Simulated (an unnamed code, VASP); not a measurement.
## SnTe3 in VASP and in the unnamed code

The input INCAR:

```
SYSTEM = SnTe3
PREC = Accurate
ENCUT = 600
EDIFF = 1E-6
ISMEAR = 0
SIGMA = 0.2
LREAL = .False.
LASPH = .True.
NELM = 80
ALGO = Normal
ISIF = 3
LWAVE = .False.
LCHARG = .False.
GGA = PE
IBRION = 2
NSW = 36
EDIFFG = -0.08
```

File KPOINTS:

```
Automatic mesh
0
Gamma
  4 4 5
  0 0 0
```

POSCAR

```
SnTe3
1.0
    5.5527075800      0.0000000000      0.0000000000
    0.0000000000      5.5527075800      0.0000000000
    0.0000000000      0.0000000000      4.4142756700
Sn Te
1 3
Direct
    0.0000000000      0.0000000000      0.3517916400
    0.5000000000      0.0000000000      0.5800448400
    0.0000000000      0.5000000000      0.5800448400
    0.5000000000      0.5000000000      0.5067035200
```

Input for the unnamed code:

```yaml
crystal:
  lattice:
    - [5.55270758, 0.0, 0.0]
    - [0.0, 5.55270758, 0.0]
    - [0.0, 0.0, 4.41427567]
  atoms:
    - { symbol: Sn, position: [0.0, 0.0, 0.35179164] }
    - { symbol: Te, position: [0.5, 0.0, 0.58004484] }
    - { symbol: Te, position: [0.0, 0.5, 0.58004484] }
    - { symbol: Te, position: [0.5, 0.5, 0.50670352] }
basis:
  ecutwfc: 420
kpoints:
  mp_grid: { grid: [4, 4, 5] }
hamiltonian:
  xc: pbe
scf:
  occupations: { method: gaussian, width: 0.2 }
  lower_state_search: "off"
output:
  forces: true
  stress: true
  eigenvalues: true
relax:
  adjacent_minimum: "off"
  f_tol: 0.08
  max_steps: 16
  cell: { stress_tol: 0.8 }
```

Alike in both runs: task relaxation of cell and atoms; functional PBE; k mesh 4 × 4 × 5; occupations gaussian, width 0.2 eV; no spin polarisation.

|  | VASP | unnamed code |
| --- | --- | --- |
| version | VASP 6.6.1 | unnamed code |
| potentials or method | VASP PAW PBE potentials, release 64 (Sn_d, Te) | scalar-relativistic, plane waves, PAW |
| plane-wave cutoff (eV) | 600 | 420 |
| valence electrons in the cell | 32 | 62 |

|  | VASP | unnamed code | unnamed code less VASP |
| --- | --- | --- | --- |
| gap on the k mesh at the Fermi level, each at its own relaxed structure (eV) | none | none | - |
| relaxed volume (Å³/atom) | 32.47 | 32.31 | -0.158 |
| relaxed length of the cell vector where the two differ most in proportion (Å) | 6.197 | 6.184 | -0.0137 |

A gap of «none» marks a metal or a gap that the smearing closes. VASP's potentials hold 32 valence electrons a cell and the unnamed code's 62, so a difference there can come from the potentials and not from the codes.

Spin-orbit coupling is off throughout.

Cost of the runs:

- unnamed code: 58 s of wall time on 1 thread of an Intel Xeon 6975P-C (Granite Rapids), started by `dft run input.yaml --threads 1 --pin off --max-ram 2560MiB --backend cpu --events-out ev --progress --plain --runs-dir out`.

Each time is that of a single run on a host shared with other jobs, which can slow it. The unnamed code's time covers its whole relaxation, of 10 steps. The unnamed code was a development build. These times show the scale of the cost.
